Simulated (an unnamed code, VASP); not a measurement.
## Two plane-wave programs on TiO

```
Ti O
1.0
     4.03351    0.06050    0.00000
     0.06050    4.03351    0.00000
     0.00000    0.00000    4.03351
Ti O
3 3
Cartesian
  2.0470 2.0470 0.0000
  0.0303 2.0168 2.0168
  2.0168 0.0303 2.0168
  0.0303 2.0168 0.0000
  2.0168 0.0303 0.0000
  0.0000 0.0000 2.0168
```

Change from the starting cell: strain +0.0300 x Voigt [0, 0, 0, 0, 0, 1], atoms carried along.

Alike in both runs: task single point; functional PBEsol; k mesh 12 × 12 × 12; occupations gaussian, width 0.15 eV; no spin polarisation.

|  | VASP | unnamed code |
| --- | --- | --- |
| version | VASP 6.6.1 | unnamed code |
| potentials or method | VASP PAW PBE potentials, release 64 (Ti_sv, O) | scalar-relativistic, plane waves, PAW |
| plane-wave cutoff (eV) | 520 | 420 |
| valence electrons in the cell | 54 | 54 |

The unnamed code gave:

- gap on the k mesh at the Fermi level (eV): none
- pressure (GPa): 0.1
- traceless stress, the component that is largest in VASP (GPa): -1.65

Which values does VASP return?

gap on the k mesh at the Fermi level (eV): none; pressure (GPa): 0.5; traceless stress, the component that is largest in VASP (GPa): -1.63.

VASP's potentials were made for PBE, not for PBEsol. A gap of «none» marks a metal or a gap that the smearing closes.

Time and hardware:

|  | VASP | unnamed code |
| --- | --- | --- |
| wall time | not given | 55 s |
| run on | 1 core | 1 thread |
| processor | AMD EPYC 7R43 (Zen 3) | Intel Xeon at 2.5 GHz (Skylake/Cascade Lake) |
| launch command | `mpirun -np 1 vasp_std > vasp.out` | `dft run input.yaml --threads 1 --pin off --max-ram 2560MiB --backend cpu --events-out ev --progress --plain --runs-dir out` |

Each run was timed once on a host shared with other jobs, which can slow it. A time includes anything else that the run computed. The unnamed code was a development build.
